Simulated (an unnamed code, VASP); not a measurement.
TiTe2 in VASP and in the unnamed code

```
Ti Te
1.0
     3.77700    0.00000    0.00000
    -1.88850    3.27098    0.00000
     0.00000    0.00000    6.49800
Ti Te
1 2
Direct
  0.99881 0.00345 0.00649
  0.66667 0.33333 0.26280
  0.33333 0.66667 0.73720
```

Change from the starting cell: one atom moved.

Alike in both runs: task single point; functional PBEsol; k mesh 12 × 12 × 6; occupations gaussian, width 0.1 eV; no spin polarisation.

```csv
,VASP,unnamed code
version,VASP 6.6.1,unnamed code
potentials or method,"VASP PAW PBE potentials, release 64 (Ti_sv, Te)","scalar-relativistic, plane waves, PAW"
plane-wave cutoff (eV),520,420
valence electrons in the cell,24,44
```

|  | VASP | unnamed code | unnamed code less VASP |
| --- | --- | --- | --- |
| gap on the k mesh at the Fermi level (eV) | none | none | - |
| pressure (GPa) | -2.2 | -2.2 | -0.04 |
| traceless stress, the component that is largest in VASP (GPa) | 0.63 | 0.62 | -0.009 |
| rms of the force components (eV/Å) | 0.184 | 0.186 | +0.0018 |

VASP's potentials were made for PBE, not for PBEsol. Atom by atom the forces differ by 0.009 eV/Å (rms over components). A gap of «none» marks a metal or a gap that the smearing closes. VASP's potentials hold 24 valence electrons a cell and the unnamed code's 44, so a difference there can come from the potentials and not from the codes.

Spin-orbit coupling is off throughout.

Cost of the runs:

- unnamed code: 61 s of wall time on 1 thread (processor not recorded), started by `dft run input.yaml --threads 1 --pin off --max-ram 1331MiB --backend cpu --events-out ev --progress --plain --runs-dir out`.

Each time is that of a single run on a host shared with other jobs, which can slow it. A run may also have computed things that aren't shown. The unnamed code was a development build.
